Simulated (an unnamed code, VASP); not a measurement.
## Ca2PbF6: VASP beside the unnamed code

```
Ca Pb F
1.0
     0.00000    4.20969    4.20969
     4.20969    0.00000    4.20969
     4.20969    4.20969    0.00000
Ca Pb F
2 1 6
Cartesian
  2.1048 2.1048 2.1048
  6.3145 6.3145 6.3145
  0.0000 0.0000 0.0000
  2.2833 4.2097 4.2097
  6.1361 4.2097 4.2097
  4.2097 2.2833 4.2097
  4.2097 6.1361 4.2097
  4.2097 4.2097 2.2833
  4.2097 4.2097 6.1361
```

Change from the starting cell: ordered vacancies on the cation sites of perovskite (Fm-3m, No. 225).

Alike in both runs: functional PBE; k mesh 4 × 4 × 4; occupations gaussian, width 0.1 eV; no spin polarisation.

The unnamed code relaxed the structure, and its values are those at the end. VASP's run is a single point on that final structure, the one shown.

```csv
,VASP,unnamed code
version,VASP 6.6.1,unnamed code
potentials or method,"VASP PAW PBE potentials, release 64 (Ca_sv, Pb_d, F)","scalar-relativistic, plane waves, PAW"
plane-wave cutoff (eV),520,420
valence electrons in the cell,76,76
```

```csv
,VASP,unnamed code,unnamed code less VASP
gap on the k mesh at the Fermi level (eV),2.24,2.23,-0.013
least direct gap on the mesh (eV),2.56,2.55,-0.008
pressure (GPa),-0.5,-0.4,+0.13
rms of the force components (eV/Å),0.023,0.015,-0.0077
```

The functional is the same, so the differences come from potentials, cutoffs and numerics.

Neither program's run includes spin-orbit coupling.

How long it took:

|  | VASP | unnamed code |
| --- | --- | --- |
| wall time | not given | 14 s |
| run on | 1 core | 1 thread |
| processor | Intel Xeon 6975P-C (Granite Rapids) | Intel Xeon Platinum 8488C (Sapphire Rapids) |
| launch command | `mpirun -np 1 vasp_std > vasp.out` | `dft run input.yaml --threads 1 --pin off --max-ram 2048MiB --backend cpu --events-out ev --progress --plain --runs-dir out` |

Each time is that of a single run on a shared host, so it is rough. The unnamed code's time covers its whole relaxation, of 5 steps. The unnamed code was a development build.
